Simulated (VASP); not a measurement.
# Yb: single point with PBE

The system is Yb.

```
Yb
1.0
     0.00000    2.61158    2.61158
     2.61158    0.00000    2.61158
     2.61158    2.61158    0.00000
Yb
1
Cartesian
  0.0000 0.0000 0.0000
```

| Quantity | Value |
| --- | --- |
| Program | VASP 6.6.1 |
| Task | single point |
| Functional | PBE |
| Potentials or basis | VASP PAW PBE potentials, release 64 (Yb) |
| Cutoff | 520 eV |
| k mesh | 10 × 10 × 10 |
| Occupations | fermi-dirac, width 0.05 eV |
| Spin | collinear spin, ferromagnetic start |
| Starting moments | [1.0] μB |

```yaml
Pressure: -0.2 GPa
Band_gap_on_the_k_mesh: zero (filled and empty bands overlap)
Net_moment: 0.00 μB per cell
Valence_electrons_inside_the_program's_atomic_spheres: Yb 22.10
```

Levels at points of the mesh, in eV from the Fermi level:
Spin up:
```tsv
k point	band 9	band 10	band 11	band 12	band 13	band 14	band 15	band 16
(0.00, 0.00, 0.00)	-0.40	-0.30	-0.30	-0.30	2.85	2.85	2.85	4.99
(0.50, 0.00, 0.00)	-0.41	-0.32	-0.32	-0.30	0.37	2.62	2.62	6.56
(0.50, 0.50, 0.00)	-0.40	-0.34	-0.33	-0.33	0.06	1.73	6.58	7.03
```
Spin down:
```csv
k point,band 8,band 9,band 10,band 11,band 12,band 13,band 14,band 15,band 16,band 17
"(0.00, 0.00, 0.00)",-0.40,-0.40,-0.30,-0.30,-0.30,2.85,2.85,2.85,4.99,4.99
"(0.50, 0.00, 0.00)",-0.41,-0.41,-0.32,-0.32,-0.30,0.37,2.62,2.62,6.56,6.56
"(0.50, 0.50, 0.00)",-0.40,-0.40,-0.34,-0.33,-0.33,0.06,1.73,6.58,7.03,7.03
```

Wall time 4.3 min on 1 thread of Intel(R) Xeon(R) Platinum 8259CL CPU @ 2.50GHz (Skylake/Cascade Lake) (shared host), peak memory 0.23 GiB.

Caveat: spin-orbit coupling is left out, which moves the levels of the heavy elements. The state reached can hang on the start; a lower one may exist.
